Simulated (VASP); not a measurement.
# SiO2 in VASP: single point with PBE

Aim: the single point of SiO2 with PBE.

All numbers are computed with VASP 6.6.1; they aren't measurements. Logs are shortened: lines on timing, memory, paths and dates and some standing lists are left out, and cuts for length are marked.

## Step 1: The cell of the first run

The cell holds a slab with vacuum, 3 atoms: a = 2.672 Å, b = 2.672 Å, c = 27.829 Å, α = 90.00°, β = 90.00°, γ = 120.00°.

## Step 2: Single point, PBE

INCAR

```
PREC = Accurate
ENCUT = 520
EDIFF = 1E-6
ISMEAR = 0
SIGMA = 0.01
LREAL = F
LASPH = T
NELM = 120
ALGO = Normal
ISIF = 2
LWAVE = F
LCHARG = F
LDIPOL = T
IDIPOL = 3
DIPOL = 0.5 0.5 0.323
GGA = PE
NBANDS = 15
GGA_COMPAT = F
NELMDL = -8
```

KPOINTS

```
Automatic mesh
0
Gamma
  6 6 1
```

POSCAR

```
SiO2
1.0
    2.6723936084      0.0000000000      0.0000000000
   -1.3361968042      2.3143607538      0.0000000000
    0.0000000000      0.0000000000     27.8288401864
Si O
1 2
Direct
    0.0000000000      0.0000000000      0.3234055009
    0.3333333333      0.6666666667      0.3558442254
    0.6666666667      0.3333333333      0.2909667764
```

Potentials or basis: VASP PAW PBE potentials, release 64 (Si, O).

Run with:

```sh
cat potpaw_PBE.64/Si/POTCAR potpaw_PBE.64/O/POTCAR > POTCAR
mpirun -np 1 vasp_std > vasp.out
```

OUTCAR:

```text
PREC = Accurate
   ENCUT = 520
   EDIFF = 1E-6
   ISMEAR = 0
   LREAL = F
   LASPH = T
   NELM = 120
   ISIF = 2
   GGA = PE
   NELMDL = -8

 ion  position               nearest neighbor table
   1  0.000  0.000  0.323-   2 1.79   3 1.79   2 1.79   3 1.79   2 1.79   3 1.79
   2  0.333  0.667  0.356-   1 1.79   1 1.79   1 1.79
   3  0.667  0.333  0.291-   1 1.79   1 1.79   1 1.79

  LATTYP: Found a hexagonal cell.
 ALAT       =     2.6723936084
 C/A-ratio  =    10.4134511095

  Lattice vectors:

 A1 = (   2.6723936084,   0.0000000000,   0.0000000000)
 A2 = (  -1.3361968042,   2.3143607538,   0.0000000000)
 A3 = (   0.0000000000,   0.0000000000,  27.8288401864)

Analysis of symmetry for initial positions (statically):
=====================================================================
 Subroutine PRICEL returns:
 Original cell was already a primitive cell.

 Routine SETGRP: Setting up the symmetry group for a
 hexagonal supercell.

 Subroutine GETGRP returns: Found 12 space group operations
 (whereof  6 operations were pure point group operations)
 out of a pool of 24 trial point group operations.

The static configuration has the point symmetry C_3v.
 The point group associated with its full space group is D_3d.

Analysis of symmetry for dynamics (positions and initial velocities):
=====================================================================
 Subroutine PRICEL returns:
 Original cell was already a primitive cell.

 Routine SETGRP: Setting up the symmetry group for a
 hexagonal supercell.

 Subroutine GETGRP returns: Found 12 space group operations
 (whereof  6 operations were pure point group operations)
 out of a pool of 24 trial point group operations.

The dynamic configuration has the point symmetry C_3v.
 The point group associated with its full space group is D_3d.

 Subroutine INISYM returns: Found 12 space group operations
 (whereof  6 operations are pure point group operations),
 and found     1 'primitive' translations

----------------------------------------------------------------------------------------

                                     Primitive cell

  volume of cell :     172.1181

  direct lattice vectors                    reciprocal lattice vectors
     2.672393608  0.000000000  0.000000000     0.374196375  0.216042378  0.000000000
    -1.336196804  2.314360754  0.000000000     0.000000000  0.432084755  0.000000000
     0.000000000  0.000000000 27.828840186     0.000000000  0.000000000  0.035933945
[... 86 lines left out ...]
   IMIX   =      4    mixing-type and parameters
     AMIX     =   0.40;   BMIX     =  1.00
     AMIX_MAG =   1.60;   BMIX_MAG =  1.00
  volume/ion in A,a.u.               =      57.37       387.17
  Fermi-wavevector in a.u.,A,eV,Ry     =   0.741605  1.401430  7.482904  0.549978
  Thomas-Fermi vector in A             =   1.836286
   LORBIT       =      0    0 simple, 1 ext, 2 COOP (PROOUT), +10 PAW based schemes
   GGA     = PE    functional components
   LHFCALC =     F    Hartree Fock is set to
   AEXX    =    0.0000 exact exchange contribution
   IVDW    =     0    specifies the selected vdW correction
   LEPSILON=     F    determine dielectric tensor
   LRPA    =     F    only Hartree local field effects (RPA)
 non-spin polarized calculation
 Gauss-broadening in eV      SIGMA  =   0.01
  energy-cutoff  :      520.00
  volume of cell :      172.12
 maximum number of plane-waves:      4701
 NGX is ok and might be reduce to    20
   NGX =  9   NGY =  9   NGZ =103

 dipolmoment           0.000000      0.000000     -0.000001 electrons x Angstroem

 number of electron      16.0000000 magnetization

 dipolmoment           0.000000      0.000000      0.000003 electrons x Angstroem

 Free energy of the ion-electron system (eV)
  ---------------------------------------------------
  ext. energy  EPLUGINS =         0.00000000
  ---------------------------------------------------
  free energy    TOTEN  =       -22.73784754 eV

  energy without entropy =      -22.73784754  energy(sigma->0) =      -22.73784754

 E-fermi :  -6.7573     XC(G=0):  -2.1007

 val. band max:       -6.8354957846   @ k =   0.1667   0.1667   0.0000
 cond. band min:       0.1010004255   @ k =   0.0000   0.0000   0.0000
 fundamental gap:      6.9364962101
 Fermi energy:        -6.7572822471

 k-point     1 :       0.0000    0.0000    0.0000
  band No.  band energies     occupation
      1     -28.1602      2.00000
      2     -24.2155      2.00000
      3     -11.3563      2.00000
      4      -8.8834      2.00000
      5      -8.8834      2.00000
      6      -7.7406      2.00000
      7      -7.7406      2.00000
      8      -7.4652      2.00000
      9       0.1010      0.00000
     10       1.7147      0.00000
     11       2.0193      0.00000
     12       2.0244      0.00000
     13       2.2973      0.00000
     14       2.5566      0.00000
[... 95 lines left out ...]
      2     -24.4392      2.00000
      3     -14.6723      2.00000
      4     -12.4973      2.00000
      5     -12.4973      2.00000
      6     -10.8443      2.00000
      7      -7.4515      2.00000
      8      -7.4515      2.00000
      9       4.2199      0.00000
     10       7.3408      0.00000
     11       7.4429      0.00000
     12       7.5691      0.00000
     13       7.5691      0.00000
     14       8.8744      0.00000
     15       8.8744      0.00000

------------------------ aborting loop because EDIFF is reached ----------------------------------------

 vacuum level on the upper side and lower side of the slab       (xc-potential included)        -0.009        -0.009

  FORCE on cell =-STRESS in cart. coord.  units (eV):
  Direction    XX          YY          ZZ          XY          YZ          ZX
  --------------------------------------------------------------------------------------
  -------------------------------------------------------------------------------------
  Total        1.6451499      1.6451499      0.9977348     -0.0000000      0.0000000      0.0000000
  in kB       15.3140290     15.3140290      9.2875062     -0.0000000      0.0000000      0.0000000
  external PRESSURE =      13.3051881 kB  Pullay stress =       0.0000000 kB

 VOLUME and BASIS-vectors are now :
 -----------------------------------------------------------------------------
  energy-cutoff  :      520.00
  volume of cell :      172.12
      direct lattice vectors                 reciprocal lattice vectors
     2.672393608  0.000000000  0.000000000     0.374196375  0.216042378  0.000000000
    -1.336196804  2.314360754  0.000000000     0.000000000  0.432084755  0.000000000
     0.000000000  0.000000000 27.828840186     0.000000000  0.000000000  0.035933945

 POSITION                                       TOTAL-FORCE (eV/Angst)
 -----------------------------------------------------------------------------------
      0.00000      0.00000      9.00000        -0.000000      0.000000     -0.000000
     -0.00000      1.54291      9.90273        -0.000000      0.000000      0.581863
      1.33620      0.77145      8.09727         0.000000     -0.000000     -0.581863
 -----------------------------------------------------------------------------------
    total drift:                               -0.000000     -0.000000      0.000169

  FREE ENERGIE OF THE ION-ELECTRON SYSTEM (eV)
  ---------------------------------------------------
  free  energy   TOTEN  =       -22.7378475434 eV

  energy  without entropy=      -22.7378475434  energy(sigma->0) =      -22.73784754

 vacuum level on the upper side and lower side of the slab         2.109         2.109
```

OSZICAR:

```text
N       E                     dE             d eps       ncg     rms          rms(c)
DAV:   1     0.151816631772E+03    0.15182E+03   -0.63208E+03   226   0.807E+02
DAV:   2    -0.821896905619E+01   -0.16004E+03   -0.13870E+03   322   0.191E+02
DAV:   3    -0.246880650946E+02   -0.16469E+02   -0.16390E+02   294   0.800E+01
[... 16 lines left out ...]
DAV:  20    -0.227378223608E+02   -0.26373E-04   -0.11451E-06   242   0.473E-03    0.148E-03
DAV:  21    -0.227378387184E+02   -0.16358E-04   -0.48648E-07   226   0.296E-03    0.101E-03
DAV:  22    -0.227378441809E+02   -0.54625E-05   -0.86470E-08   203   0.128E-03    0.401E-04
DAV:  23    -0.227378469926E+02   -0.28118E-05   -0.84685E-08   203   0.130E-03    0.405E-04
DAV:  24    -0.227378475434E+02   -0.55075E-06   -0.15780E-08   210   0.736E-04
   1 F= -.22737848E+02 E0= -.22737848E+02  d E =-.254641E-29
```

Run time: 31 s. Hardware: 1 thread of Intel Xeon 8481C, shared host; peak memory 0.26 GiB.

What came out:

```
Free energy            : -22.7378 eV
Largest force          : 0.582 eV/Å
Band gap on the k mesh : 6.94 eV (least direct gap 7.57 eV)
```

Forces on the atoms (eV/Å):
```
Si   0.000  0.000  0.000
O    0.000  0.000  0.582
O    0.000  0.000 -0.582
```

Caveat: the k points lie up to 0.45 Å⁻¹ apart.
